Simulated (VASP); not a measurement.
Crystal: CsH.

```xyz
2
Lattice="0.0000 3.4952 3.4952 3.4952 0.0000 3.4952 3.4952 3.4952 0.0000" Properties=species:S:1:pos:R:3 pbc="T T T"
Cs    0.0000    0.0000    0.0000
H     1.7476    1.7476    1.7476
```

Base run:

- Program: VASP 6.6.1
- Functional: PBE-based screened hybrid with 20 % exact exchange
- Potentials or basis: VASP PAW PBE potentials, release 64 (Cs_sv, H)
- Cutoff: 400 eV
- k mesh: 4 × 4 × 4
- Occupations: gaussian, width 0.01 eV
- Spin: no spin polarisation

Its results: band gap on the k mesh 3.17 eV (least direct gap 3.21 eV); pressure -0.1 GPa.

Problem. The run is repeated on the same cell with these changes: screening parameter from 0.5 1/Å to 0.2078 1/Å. What comes out?

Solution. Band gap on the k mesh 3.59 eV (least direct gap 3.62 eV); pressure -0.1 GPa.

Caveats: the structure was generated, so it needn't be the stable form of CsH; the PAW data sets were made with another functional, which shifts forces and pressure a little; spin-orbit coupling is left out, which moves the levels of the heavy elements.

A k mesh can miss the band edges.

Timing: of two timed runs behind this (inputs of 2 atoms), the shorter took 3.5 min of wall time and the longer 4.5 min, on one MPI rank of Intel Xeon 8481C. Launch command: `mpirun -np 1 vasp_std > vasp.out`. The hosts were shared with other jobs.
